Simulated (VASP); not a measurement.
A run of VASP 6.6.1:

File POSCAR:

```
V
1.0
   -1.4911995862      1.4911995862      1.4911995862
    1.4911995862     -1.4911995862      1.4911995862
    1.4911995862      1.4911995862     -1.4911995862
V
1
Direct
    0.0000000000      0.0000000000      0.0000000000
```

The input INCAR.step1:

```
ALGO = Normal
EDIFF = 1E-5
ENCUT = 550
GGA = PE
GGA_COMPAT = False
ISMEAR = 0
ISPIN = 2
LASPH = True
LCHARG = False
LMAXMIX = 4
LREAL = False
LWAVE = True
MAGMOM = 2
NBANDS = 16
NELM = 200
PREC = Accurate
SIGMA = 0.1
```

Contents of INCAR.step2:

```
ALGO = Normal
EDIFF = 1E-6
ENCUT = 550
GGA_COMPAT = False
ISIF = 2
ISMEAR = 0
ISPIN = 2
ISTART = 1
LASPH = True
LCHARG = False
LMAXMIX = 4
LMIXTAU = True
LORBIT = 11
LREAL = False
LWAVE = False
MAGMOM = 2
METAGGA = R2SCAN
NBANDS = 16
NELM = 200
PREC = Accurate
SIGMA = 0.1
```

File KPOINTS:

```
k-points
0
Gamma
  8 8 8
```

Potentials or basis: VASP PAW PBE potentials, release 64 (V_sv).

Launch:

```sh
$ cat potpaw_PBE.64/V_sv/POTCAR > POTCAR
$ cp INCAR.step1 INCAR
$ mpirun -np 1 vasp_std > vasp.out
$ cp INCAR.step2 INCAR
$ mpirun -np 1 vasp_std > vasp.out
```

Hardware: 1 thread of Intel(R) Xeon(R) Processor (Emerald Rapids), with other jobs on the host.

**Question.** Estimate the wall time of this run.

**Answer.** Run time: 46 s on 1 thread of Intel(R) Xeon(R) Processor (Emerald Rapids), with other jobs on the host, peak memory 0.14 GiB. Counts: k points 29.
